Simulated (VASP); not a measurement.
# CeCr2B2C (P4/mmm) in VASP: notebook

CeCr2B2C is run at these levels: r2SCAN; tasks: single point, relaxation of cell and atoms.

All numbers are computed with VASP 6.6.1; they aren't measurements. Logs are shortened: lines on timing, memory, paths and dates and some standing lists are left out, and cuts for length are marked.

### Step 1. The cell of the first run

It takes space group P4/mmm (No. 123, tetragonal). Conventional cell: a = 3.760 Å, b = 3.760 Å, c = 4.922 Å, α = 90.00°, β = 90.00°, γ = 90.00°. Within 3.2 Å of Ce (site symmetry 4/mmm) lie 2 C at 2.46 Å and 8 B at 2.83 Å and 8 Cr at 3.10 Å. Within 2.5 Å of B (site symmetry 4mm) lie 1 B at 1.91 Å and 4 Cr at 2.41 Å. Within 2.5 Å of Cr (site symmetry mmm) lie 2 C at 1.88 Å and 4 B at 2.41 Å. C (site symmetry 4/mmm) has 4 Cr at 1.88 Å and 2 Ce at 2.46 Å within 2.5 Å.

### Step 2. Single point, r2SCAN

The input, POSCAR:

```
CeCr2B2C
1.0
    3.7601256068      0.0000000000      0.0000000000
    0.0000000000      3.7601256068      0.0000000000
    0.0000000000      0.0000000000      4.9215378477
Ce B Cr C
1 2 2 1
Direct
    0.0000000000      0.0000000000      0.0000000000
    0.5000000000      0.5000000000      0.1942780025
    0.5000000000      0.5000000000      0.8057219975
    0.0000000000      0.5000000000      0.5000000000
    0.5000000000      0.0000000000      0.5000000000
    0.0000000000      0.0000000000      0.5000000000
```

The input, INCAR.step1:

```
ALGO = Normal
EDIFF = 1E-4
ENCUT = 520
GGA = PE
ISMEAR = -5
LASPH = True
LCHARG = False
LREAL = False
LWAVE = True
NBANDS = 32
NELM = 100
PREC = Accurate
SIGMA = 0.1
```

The input, INCAR.step2:

```
ALGO = Normal
EDIFF = 1E-6
ENCUT = 520
ISIF = 2
ISMEAR = -5
ISTART = 1
LASPH = True
LCHARG = True
LELF = True
LMIXTAU = True
LREAL = False
LVHAR = True
LWAVE = False
METAGGA = R2SCAN
NBANDS = 32
NELM = 100
PREC = Accurate
SIGMA = 0.1
```

The input, KPOINTS:

```
k-points
0
Gamma
  5 5 4
```

Potentials or basis: VASP PAW PBE potentials, release 64 (Ce, B, Cr_pv, C).

The run is started by

```console
$ cat potpaw_PBE.64/Ce/POTCAR potpaw_PBE.64/B/POTCAR potpaw_PBE.64/Cr_pv/POTCAR potpaw_PBE.64/C/POTCAR > POTCAR
$ cp INCAR.step1 INCAR
$ mpirun -np 1 vasp_std > vasp.out
$ cp INCAR.step2 INCAR
$ mpirun -np 1 vasp_std > vasp.out
```

OUTCAR:

```text
EDIFF = 1E-6
   ENCUT = 520
   ISIF = 2
   ISMEAR = -5
   ISTART = 1
   LASPH = True
   LREAL = False
   METAGGA = R2SCAN
   NELM = 100
   PREC = Accurate

 ion  position               nearest neighbor table
   1  0.000  0.000  0.000-   6 2.46   6 2.46   4 3.10   4 3.10   5 3.10   5 3.10   4 3.10   4 3.10
                             5 3.10   5 3.10
   2  0.500  0.500  0.194-   3 1.91   4 2.41   5 2.41   5 2.41   4 2.41
   3  0.500  0.500  0.806-   2 1.91   4 2.41   5 2.41   5 2.41   4 2.41
   4  0.000  0.500  0.500-   6 1.88   6 1.88   2 2.41   3 2.41   2 2.41   3 2.41   5 2.66   5 2.66
                             5 2.66   5 2.66   1 3.10   1 3.10   1 3.10   1 3.10
   5  0.500  0.000  0.500-   6 1.88   6 1.88   2 2.41   2 2.41   3 2.41   3 2.41   4 2.66   4 2.66
                             4 2.66   4 2.66   1 3.10   1 3.10   1 3.10   1 3.10
   6  0.000  0.000  0.500-   4 1.88   5 1.88   4 1.88   5 1.88   1 2.46   1 2.46

  LATTYP: Found a simple tetragonal cell.
 ALAT       =     3.7601256068
 C/A-ratio  =     1.3088759160

  Lattice vectors:

 A1 = (   3.7601256068,   0.0000000000,   0.0000000000)
 A2 = (   0.0000000000,   3.7601256068,   0.0000000000)
 A3 = (   0.0000000000,   0.0000000000,   4.9215378477)

Analysis of symmetry for initial positions (statically):
=====================================================================
 Subroutine PRICEL returns:
 Original cell was already a primitive cell.

 Routine SETGRP: Setting up the symmetry group for a
 simple tetragonal supercell.

 Subroutine GETGRP returns: Found 16 space group operations
 (whereof 16 operations were pure point group operations)
 out of a pool of 16 trial point group operations.

The static configuration has the point symmetry D_4h.

Analysis of symmetry for dynamics (positions and initial velocities):
=====================================================================
 Subroutine PRICEL returns:
 Original cell was already a primitive cell.

 Routine SETGRP: Setting up the symmetry group for a
 simple tetragonal supercell.

 Subroutine GETGRP returns: Found 16 space group operations
 (whereof 16 operations were pure point group operations)
 out of a pool of 16 trial point group operations.

The dynamic configuration has the point symmetry D_4h.

 Subroutine INISYM returns: Found 16 space group operations
 (whereof 16 operations are pure point group operations),
 and found     1 'primitive' translations

----------------------------------------------------------------------------------------

                                     Primitive cell

  volume of cell :      69.5834

  direct lattice vectors                    reciprocal lattice vectors
     3.760125607  0.000000000  0.000000000     0.265948563  0.000000000  0.000000000
     0.000000000  3.760125607  0.000000000     0.000000000  0.265948563  0.000000000
     0.000000000  0.000000000  4.921537848     0.000000000  0.000000000  0.203188522

  length of vectors
     3.760125607  3.760125607  4.921537848     0.265948563  0.265948563  0.203188522

  position of ions in fractional coordinates (direct lattice)
     0.000000000  0.000000000  0.000000000
     0.500000000  0.500000000  0.194278002
     0.500000000  0.500000000  0.805721998
     0.000000000  0.500000000  0.500000000
     0.500000000  0.000000000  0.500000000
     0.000000000  0.000000000  0.500000000

  ion indices of the primitive-cell ions
   primitive index   ion index
                 1           1
                 2           2
                 3           3
                 4           4
                 5           5
                 6           6

----------------------------------------------------------------------------------------

 KPOINTS: k-points

Automatic generation of k-mesh.
 Grid dimensions read from file:
 generate k-points for:    5    5    4

 Generating k-lattice:

  Cartesian coordinates                     Fractional coordinates (reciprocal lattice)
     0.053189713  0.000000000  0.000000000     0.200000000  0.000000000  0.000000000
     0.000000000  0.053189713  0.000000000     0.000000000  0.200000000  0.000000000
     0.000000000  0.000000000  0.050797130     0.000000000  0.000000000  0.250000000

  Length of vectors
     0.053189713  0.053189713  0.050797130

  Shift w.r.t. Gamma in fractional coordinates (k-lattice)
     0.000000000  0.000000000  0.000000000

 TETIRR: Found    146 inequivalent tetrahedra from      600

 Subroutine IBZKPT returns following result:
 ===========================================

 Found     18 irreducible k-points:

 Following reciprocal coordinates:
            Coordinates               Weight
  0.000000  0.000000  0.000000      1.000000
  0.200000  0.000000  0.000000      4.000000
  0.400000  0.000000  0.000000      4.000000
  0.200000  0.200000  0.000000      4.000000
  0.400000  0.200000  0.000000      8.000000
  0.400000  0.400000  0.000000      4.000000
[... 10 lines left out ...]
  0.400000  0.200000  0.500000      8.000000
  0.400000  0.400000  0.500000      4.000000
   k-points           NKPTS =     18   k-points in BZ     NKDIM =     18   number of bands    NBANDS=     32
   number of dos      NEDOS =    301   number of ions     NIONS =      6
   total plane-waves  NPLWV =  31360
   dimension x,y,z NGX =    28 NGY =   28 NGZ =   40
   dimension x,y,z NGXF=    56 NGYF=   56 NGZF=   80
   ions per type =               1   2   2   1
   NGX,Y,Z   is equivalent  to a cutoff of  12.38, 12.38, 13.51 a.u.
   NGXF,Y,Z  is equivalent  to a cutoff of  24.76, 24.76, 27.02 a.u.
 SYSTEM =  unknown system
   PREC   = accura    normal or accurate (medium, high low for compatibility)
   ISTART =      1    job   : 0-new  1-cont  2-samecut
   ICHARG =      0    charge: 1-file 2-atom 10-const
   ISPIN  =      1    spin polarized calculation?
   LNONCOLLINEAR =      F non collinear calculations
   LSORBIT =      F    spin-orbit coupling
   LASPH  =      T    aspherical Exc in radial PAW
   ENCUT  =  520.0 eV  38.22 Ry    6.18 a.u.   6.99  6.99  9.15*2*pi/ulx,y,z
   NELM   =    100;   NELMIN=  2; NELMDL=  0     # of ELM steps
   EDIFF  = 0.1E-05   stopping-criterion for ELM
   LREAL  =      F    real-space projection
[... 7 lines left out ...]
   TEBEG  =    0.0;   TEEND  =   0.0 temperature during run
   PSTRESS=    0.0 pullay stress
   NELECT =      46.0000    total number of electrons
   NUPDOWN=      -1.0000    fix difference up-down
   EMIN   =  10.00;   EMAX   =-10.00  energy-range for DOS
   EFERMI =   0.00;   METHOD = LEGACY
   ISMEAR =    -5;   SIGMA  =   0.10  broadening in eV -4-tet -1-fermi 0-gaus
   EFERMI_NEDOS =   21; number of points for ismear=-14 and -15
   IALGO  =     38    algorithm
   IMIX   =      4    mixing-type and parameters
     AMIX     =   0.40;   BMIX     =  1.00
     AMIX_MAG =   1.60;   BMIX_MAG =  1.00
  volume/ion in A,a.u.               =      11.60        78.26
  Fermi-wavevector in a.u.,A,eV,Ry     =   1.426129  2.694994 27.672142  2.033845
  Thomas-Fermi vector in A             =   2.546439
   LORBIT       =      0    0 simple, 1 ext, 2 COOP (PROOUT), +10 PAW based schemes
   METAGGA = R2SCAN    functional components
   LHFCALC =     F    Hartree Fock is set to
   AEXX    =    0.0000 exact exchange contribution
   IVDW    =     0    specifies the selected vdW correction
   LEPSILON=     F    determine dielectric tensor
   LRPA    =     F    only Hartree local field effects (RPA)
 non-spin polarized calculation
 Fermi weights with tetrahedron method with Bloechl corrections
  energy-cutoff  :      520.00
  volume of cell :       69.58
 maximum number of plane-waves:      1886
 NGX is ok and might be reduce to    28
   NGX = 13   NGY = 13   NGZ = 19

 number of electron      46.0000002 magnetization

 Free energy of the ion-electron system (eV)
  ---------------------------------------------------
  ext. energy  EPLUGINS =         0.00000000
  ---------------------------------------------------
  free energy    TOTEN  =       -86.20684746 eV

  energy without entropy =      -86.20684746  energy(sigma->0) =      -86.20684746

 E-fermi :   8.9107     XC(G=0): -13.3978

 val. band max:        8.9983994401   @ k =   0.2000   0.2000   0.2500
 cond. band min:       8.9052654848   @ k =   0.0000   0.0000   0.0000
 fundamental gap:     -0.0931339554
 Fermi energy:         8.9106557388

 k-point     1 :       0.0000    0.0000    0.0000
  band No.  band energies     occupation
      1     -36.0169      2.00000
      2     -36.0169      2.00000
      3     -35.7226      2.00000
      4     -35.6432      2.00000
      5     -35.5548      2.00000
      6     -35.5548      2.00000
[... 24 lines left out ...]
     31      10.3534      0.00000
     32      11.2329      0.00000

 k-point     2 :       0.2000    0.0000    0.0000
  band No.  band energies     occupation
      1     -36.0006      2.00000
      2     -35.9979      2.00000
      3     -35.7147      2.00000
      4     -35.6504      2.00000
      5     -35.5776      2.00000
      6     -35.5743      2.00000
[... 24 lines left out ...]
     31      10.2525      0.00000
     32      10.5713      0.00000

 k-point     3 :       0.4000    0.0000    0.0000
  band No.  band energies     occupation
      1     -35.9697      2.00000
      2     -35.9627      2.00000
      3     -35.6942      2.00000
      4     -35.6696      2.00000
      5     -35.6191      2.00000
      6     -35.6102      2.00000
[... 24 lines left out ...]
     31      10.2421      0.00000
     32      10.2707      0.00000

 k-point     4 :       0.2000    0.2000    0.0000
  band No.  band energies     occupation
      1     -36.0652      2.00000
      2     -35.9084      2.00000
      3     -35.7081      2.00000
      4     -35.6562      2.00000
      5     -35.6561      2.00000
      6     -35.5258      2.00000
[... 444 lines left out ...]
     31      10.2296      0.00000
     32      10.3379      0.00000

 k-point    17 :       0.4000    0.2000    0.5000
  band No.  band energies     occupation
      1     -36.0927      2.00000
      2     -35.8353      2.00000
      3     -35.7210      2.00000
      4     -35.6921      2.00000
      5     -35.6719      2.00000
      6     -35.5144      2.00000
[... 24 lines left out ...]
     31      10.2543      0.00000
     32      10.5187      0.00000

 k-point    18 :       0.4000    0.4000    0.5000
  band No.  band energies     occupation
      1     -36.1693      2.00000
      2     -35.7893      2.00000
      3     -35.7517      2.00000
      4     -35.6850      2.00000
      5     -35.6773      2.00000
      6     -35.4565      2.00000
[... 24 lines left out ...]
     31      10.1255      0.00000
     32      10.2445      0.00000

------------------------ aborting loop because EDIFF is reached ----------------------------------------

  FORCE on cell =-STRESS in cart. coord.  units (eV):
  Direction    XX          YY          ZZ          XY          YZ          ZX
  --------------------------------------------------------------------------------------
  -------------------------------------------------------------------------------------
  Total       -0.4340618     -0.4340618     -0.2530248      0.0000000      0.0000000     -0.0000000
  in kB       -9.9943963     -9.9943963     -5.8259695      0.0000000      0.0000000     -0.0000000
  external PRESSURE =      -8.6049207 kB  Pullay stress =       0.0000000 kB

 VOLUME and BASIS-vectors are now :
 -----------------------------------------------------------------------------
  energy-cutoff  :      520.00
  volume of cell :       69.58
      direct lattice vectors                 reciprocal lattice vectors
     3.760125607  0.000000000  0.000000000     0.265948563  0.000000000  0.000000000
     0.000000000  3.760125607  0.000000000     0.000000000  0.265948563  0.000000000
     0.000000000  0.000000000  4.921537848     0.000000000  0.000000000  0.203188522

 POSITION                                       TOTAL-FORCE (eV/Angst)
 -----------------------------------------------------------------------------------
      0.00000      0.00000      0.00000         0.000000      0.000000      0.000000
      1.88006      1.88006      0.95615         0.000000     -0.000000     -0.004745
      1.88006      1.88006      3.96539        -0.000000     -0.000000      0.004745
      0.00000      1.88006      2.46077         0.000000      0.000000      0.000000
      1.88006      0.00000      2.46077         0.000000      0.000000      0.000000
      0.00000      0.00000      2.46077         0.000000      0.000000      0.000000
 -----------------------------------------------------------------------------------
    total drift:                                0.000000     -0.000000      0.000000

  FREE ENERGIE OF THE ION-ELECTRON SYSTEM (eV)
  ---------------------------------------------------
  free  energy   TOTEN  =       -86.2068474581 eV

  energy  without entropy=      -86.2068474581  energy(sigma->0) =      -86.20684746
```

Wall time 3.7 min (1 thread of Intel Xeon Platinum 8124M at 3.00GHz (Skylake/Cascade Lake), shared host); peak memory 0.22 GiB.

Results:

| Property | Result |
| --- | --- |
| Free energy | -86.2068 eV |
| Pressure | -0.9 GPa |
| Largest force | 0.005 eV/Å |
| Band gap on the k mesh | zero (bands 23 and 24 overlap by 0.23 eV) |

Forces in eV/Å, atoms in the order of the input:
```
Ce   0.000  0.000  0.000
B    0.000  0.000 -0.005
B    0.000  0.000  0.005
Cr   0.000  0.000  0.000
Cr   0.000  0.000  0.000
C    0.000  0.000  0.000
```

Caveat: the PAW data sets were made with another functional, which shifts forces and pressure a little; spin-orbit coupling is left out, which moves the levels of the heavy elements; the run has no spin polarisation; semilocal functionals describe open f shells poorly, which spoils levels, moments and volumes; tetrahedron occupations give inexact forces and stress in metals. Spin polarisation is off, so any magnetic state and its effect on volume and gap are missing.

### Step 3. Relaxation of cell and atoms, r2SCAN

This run uses another cell than the first one, of 12.05 Å³/atom.

The input, POSCAR:

```
CeCr2B2C
1.0
    3.8004110000      0.0000000000      0.0000000000
    0.0000000000      3.8004110000      0.0000000000
    0.0000000000      0.0000000000      5.0056730000
Ce B Cr C
1 2 2 1
Direct
    0.0000000000      0.0000000000      0.0000000000
    0.5000000000      0.5000000000      0.2240000000
    0.5000000000      0.5000000000      0.7760000000
    0.0000000000      0.5000000000      0.5000000000
    0.5000000000      0.0000000000      0.5000000000
    0.0000000000      0.0000000000      0.5000000000
```

The input, INCAR.step1:

```
PREC = Accurate
ENCUT = 600
ISMEAR = -5
SIGMA = 0.1
LREAL = False
LASPH = True
NELM = 100
GGA = PE
ALGO = Normal
EDIFF = 1E-4
LWAVE = True
LCHARG = False
```

The input, INCAR.step2:

```
PREC = Accurate
ENCUT = 600
EDIFF = 1E-6
ISMEAR = -5
SIGMA = 0.1
LREAL = False
LASPH = True
NELM = 100
ALGO = Normal
ISIF = 3
LWAVE = False
LCHARG = False
METAGGA = R2SCAN
LMIXTAU = True
IBRION = 2
NSW = 60
EDIFFG = -0.01
ISTART = 1
```

The input, KPOINTS:

```
regular mesh
0
Gamma
  5 5 4
```

Potentials or basis: VASP PAW PBE potentials, release 64 (Ce, B, Cr_pv, C).

The run is started by

```console
$ cat potpaw_PBE.64/Ce/POTCAR potpaw_PBE.64/B/POTCAR potpaw_PBE.64/Cr_pv/POTCAR potpaw_PBE.64/C/POTCAR > POTCAR
$ cp INCAR.step1 INCAR
$ mpirun -np 1 vasp_std > vasp.out
$ cp INCAR.step2 INCAR
$ mpirun -np 1 vasp_std > vasp.out
```

It took 34 min on 1 thread of Intel Xeon Platinum 8124M at 3.00GHz (Skylake/Cascade Lake), shared host; peak memory 0.25 GiB.

The run converged. Its results:

```
Free energy                           : -86.2171 eV
Relaxed volume                        : 11.61 Å³/atom
Relaxed cell                          : a = 3.762 Å, b = 3.762 Å, c = 4.922 Å, α = 90.00°, β = 90.00°, γ = 90.00°
Space group after relaxing (to 0.1 Å) : P4/mmm (No. 123)
Energy gained by relaxing             : 18.5 meV/atom
Ionic steps                           : 14
Pressure after relaxing               : -0.1 GPa
Largest force after relaxing          : 0.005 eV/Å
Band gap on the k mesh                : zero (bands 23 and 24 overlap by 0.23 eV)
```

Forces in eV/Å, atoms in the order of the input:
```
Ce   0.000  0.000  0.000
B    0.000  0.000 -0.005
B    0.000  0.000  0.005
Cr   0.000  0.000  0.000
Cr   0.000  0.000  0.000
C    0.000  0.000  0.000
```

Step by step:
```
step  energy change (eV)  largest force (eV/Å)  pressure (GPa)  volume (Å³)
   1              0.0000                0.1468           -6.69        72.30
   2              0.0402                0.3309           10.22        67.16
   3             -0.0520                0.2288           -0.10        70.04
   4             -0.0521                0.2259            0.05        69.99
   5             -0.0545                0.2401            0.06        69.94
   6             -0.0689                0.2430            0.15        69.78
   7             -0.0993                0.1490            0.66        69.46
   8             -0.0564                0.6976            3.41        68.82
   9             -0.1053                0.0805            0.93        69.35
  10             -0.1087                0.0512            1.28        69.26
  11             -0.1097                0.0118           -1.02        69.98
  12             -0.1111                0.0156           -0.06        69.67
  13             -0.1111                0.0149           -0.09        69.68
  14             -0.1112                0.0055           -0.08        69.68
```

Final structure:
```cif
data_structure
_symmetry_space_group_name_H-M 'P 1'
_symmetry_Int_Tables_number 1
_cell_length_a 3.7624
_cell_length_b 3.7624
_cell_length_c 4.9224
_cell_angle_alpha 90.000
_cell_angle_beta 90.000
_cell_angle_gamma 90.000
_cell_volume 69.68
loop_
_atom_site_label
_atom_site_type_symbol
_atom_site_fract_x
_atom_site_fract_y
_atom_site_fract_z
_atom_site_occupancy
Ce1 Ce 0.00000 0.00000 0.00000 1
B1 B 0.50000 0.50000 0.19426 1
B2 B 0.50000 0.50000 0.80574 1
Cr1 Cr 0.00000 0.50000 0.50000 1
Cr2 Cr 0.50000 0.00000 0.50000 1
C1 C 0.00000 0.00000 0.50000 1
```

Levels at points of the mesh, in eV from the Fermi level:
| k point | band 19 | band 20 | band 21 | band 22 | band 23 | band 24 | band 25 | band 26 | band 27 |
| --- | --- | --- | --- | --- | --- | --- | --- | --- | --- |
| (0.00, 0.00, 0.00) | -2.29 | -1.57 | -0.80 | -0.57 | -0.01 | -0.01 | 0.45 | 0.45 | 0.71 |
| (0.00, 0.00, 0.50) | -2.38 | -1.32 | -0.45 | -0.12 | -0.12 | 0.02 | 0.81 | 1.10 | 1.10 |

Caveat: the PAW data sets were made with another functional, which shifts forces and pressure a little; spin-orbit coupling is left out, which moves the levels of the heavy elements; the run has no spin polarisation; semilocal functionals describe open f shells poorly, which spoils levels, moments and volumes; tetrahedron occupations give inexact forces and stress in metals. Spin polarisation is off, so any magnetic state and its effect on volume and gap are missing.
